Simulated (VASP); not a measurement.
Here is a VASP 6.6.1 calculation.

File INCAR:

```
ALGO = Normal
EDIFF = 1E-7
ENCUT = 520
GGA = PE
ISIF = 2
ISMEAR = 0
LASPH = True
LCHARG = False
LREAL = False
LWAVE = False
NBANDS = 39
NELM = 80
PREC = Accurate
SIGMA = 0.1
```

File KPOINTS:

```
k-points
0
Gamma
  4 4 12
```

The input POSCAR:

```
Bi2Te5
1.0
    8.9335635984      0.0000000000      0.0000000000
    0.0000000000      8.9335635984      0.0000000000
    0.0000000000      0.0000000000      3.2360669232
Bi Te
2 5
Direct
    0.5000000000      0.0000000000      0.0000000000
    0.0000000000      0.5000000000      0.0000000000
    0.7400881540      0.7400881540      0.0000000000
    0.2599118460      0.2599118460      0.0000000000
    0.2599118460      0.7400881540      0.0000000000
    0.7400881540      0.2599118460      0.0000000000
    0.5000000000      0.5000000000      0.5000000000
```

Potentials or basis: VASP PAW PBE potentials, release 64 (Bi_d, Te).

Launch:

```sh
$ cat potpaw_PBE.64/Bi_d/POTCAR potpaw_PBE.64/Te/POTCAR > POTCAR
$ mpirun -np 1 vasp_std > vasp.out
```

**Question.** Predict the pressure.

**Answer.** 0.0 GPa.

**Question.** Estimate the largest force.

**Answer.** 0.003 eV/Å.

**Question.** Predict the band gap on the k mesh.

**Answer.** Zero (bands 30 and 31 overlap by 2.46 eV).

Forces on the atoms (eV/Å):
```
Bi   0.000  0.000  0.000
Bi   0.000  0.000  0.000
Te   0.002  0.002  0.000
Te  -0.002 -0.002  0.000
Te  -0.002  0.002  0.000
Te   0.002 -0.002  0.000
Te   0.000  0.000  0.000
```

Caveat: spin-orbit coupling is left out, which moves the levels of the heavy elements.

The PBE single point behind this (7 atoms in its input) took 3.5 min (wall time) on one MPI rank of Intel Xeon 6975P-C (Granite Rapids). The host was shared with other jobs.
